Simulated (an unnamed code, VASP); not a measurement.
## One calculation of LiFeN, two programs

INCAR

```
SYSTEM = LiFeN
PREC     = Accurate       ! precision mode
ENCUT    = 520            ! plane-wave cutoff, eV
EDIFF    = 1E-6           ! SCF threshold, eV
ISMEAR   = -1             ! smearing method
SIGMA    = 0.05           ! smearing width, eV
LREAL    = .False.        ! projectors in reciprocal space
LASPH    = .True.         ! aspherical terms in the spheres
NELM     = 150            ! most SCF steps
ALGO     = Normal         ! electronic algorithm
ISIF     = 2              ! what is computed and relaxed
LWAVE    = .False.        ! write WAVECAR
LCHARG   = .False.        ! write CHGCAR
ISPIN    = 2              ! spin polarisation
MAGMOM   = 0 2.4 0        ! initial moments
LORBIT   = 11             ! projections on sites
LMAXMIX  = 4              ! l up to which the mixer works
LDAU     = .True.         ! DFT+U
LDAUTYPE = 2            
LDAUL    = -1 2 -1        ! shell
LDAUU    = 0 3.5 0        ! U, eV
LDAUJ    = 0 0 0        
LDAUPRINT= 1            
NBANDS   = 19             ! bands
```

KPOINTS

```
Automatic mesh
0
Gamma
  13 13 8
  0 0 0
```

Contents of POSCAR:

```
LiFeN
1.0
    3.1212706667      0.0000000000      0.0000000000
   -1.5606353333      2.7031003267      0.0000000000
    0.0000000000      0.0000000000      4.0906156528
Li Fe N
1 1 1
Direct
    0.3333333333      0.6666666667      0.0000000000
    0.6666666667      0.3333333333      0.5000000000
    0.3333333333      0.6666666667      0.5000000000
```

Input for the unnamed code:

```yaml
crystal:
  lattice:
    - [3.1212706666666663, 0.0, 0.0]
    - [-1.5606353333333332, 2.703100326666666, 0.0]
    - [0.0, 0.0, 4.090615652822246]
  atoms:
    - { symbol: Li, position: [0.3333333333333333, 0.6666666666666666, 0.0] }
    - { symbol: Fe, position: [0.6666666666666666, 0.3333333333333333, 0.5], spin: 2.4 }
    - { symbol: "N", position: [0.3333333333333333, 0.6666666666666666, 0.5] }
basis:
  ecutwfc: 557.833418042754
kpoints:
  mp_grid:
    grid: [13, 13, 8]
hamiltonian:
  xc: lda
  hubbard:
    - { species: Fe, l: d, u_eff: 3.5 }
magnetization:
  spin_polarized: true
scf:
  convergence:
    dr2_threshold: 1.0e-10
  occupations:
    method: fermi_dirac
    width: 0.05
```

Alike in both runs: task single point; functional LDA; k mesh 13 × 13 × 8; occupations fermi-dirac, width 0.05 eV; collinear spin; Hubbard terms Fe d U = 3.5 eV.

|  | VASP | unnamed code |
| --- | --- | --- |
| version | VASP 6.6.1 | unnamed code |
| potentials or method | VASP PAW LDA potentials, release 64 (Li_sv, Fe, N), cutoff 520 eV | plane waves, PAW |
| valence electrons in the cell | 16 | 24 |

|  | VASP | unnamed code | unnamed code less VASP |
| --- | --- | --- | --- |
| net moment per atom (μB) | 1.04 | 1.07 | +0.036 |
| size of the moment on the site where the two differ most (μB) | 3.00 | 2.60 | -0.400 |

LDA's correlation is that of Perdew and Zunger in VASP and of Perdew and Wang (1992) in the unnamed code. Site moments also hang on the region over which each program counts them. The programs project onto different local orbitals, so the same U acts differently, and such runs can settle in different states. VASP's potentials hold 16 valence electrons a cell and the unnamed code's 24, so a difference there can come from the potentials and not from the codes. The unnamed code's warnings: filled band counts differ across k points.

Noted on VASP's run: the cutoff is under 1.25 times that of the potentials, so the pressure is a little rough.
